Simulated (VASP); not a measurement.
**BaTe: relaxation of cell and atoms with PBE**

Crystal: BaTe.

```
Ba Te
1.0
     0.00000    3.54492    3.54492
     3.54492    0.00000    3.54492
     3.54492    3.54492    0.00000
Ba Te
1 1
Direct
  0.00000 0.00000 0.00000
  0.50000 0.50000 0.50000
```

```yaml
Program: VASP 6.6.1
Task: relaxation of cell and atoms
Functional: PBE
Potentials_or_basis: VASP PAW PBE potentials, release 64 (Ba_sv, Te)
Cutoff: 600 eV
k_mesh: 6 × 6 × 6
Occupations: fermi-dirac, width 0.02 eV
Spin: no spin polarisation
Dipole_correction: no
Further_INCAR_settings: ALGO = Normal; EDIFF = 1e-06; IBRION = 2; EDIFFG = -0.005; NSW = 80; ISIF = 3
```

| Property | Result |
| --- | --- |
| Pressure after relaxing | 0.0 GPa |
| Band gap on the k mesh | 1.60 eV (least direct gap 1.98 eV) |

Final structure:
```
CELL_PARAMETERS angstrom
0.00000 3.54492 3.54492
3.54492 0.00000 3.54492
3.54492 3.54492 0.00000
ATOMIC_POSITIONS crystal
Ba 0.00000 0.00000 0.00000
Te 0.50000 0.50000 0.50000
```

Levels at points of the mesh, in eV from the valence-band top:
```
           k point  band 5  band 6  band 7  band 8  band 9  band 10  band 11  band 12
(0.00, 0.00, 0.00)   -9.46    0.00    0.00    0.00    2.76     2.95     2.95     2.95
(0.50, 0.00, 0.00)   -8.83   -2.13   -1.05   -1.05    4.14     4.66     4.80     4.80
(0.50, 0.50, 0.00)   -9.26   -1.12   -0.38   -0.38    1.60     4.37     4.48     5.42
```

It took 21 s on 1 thread of AMD EPYC 7R13 Processor (Zen 3), on a shared host, peak memory 0.2 GiB.

Caveat: the relaxation stopped at its first step, so nothing moved; spin-orbit coupling is left out, which moves the levels of the heavy elements. A k mesh can miss the band edges.
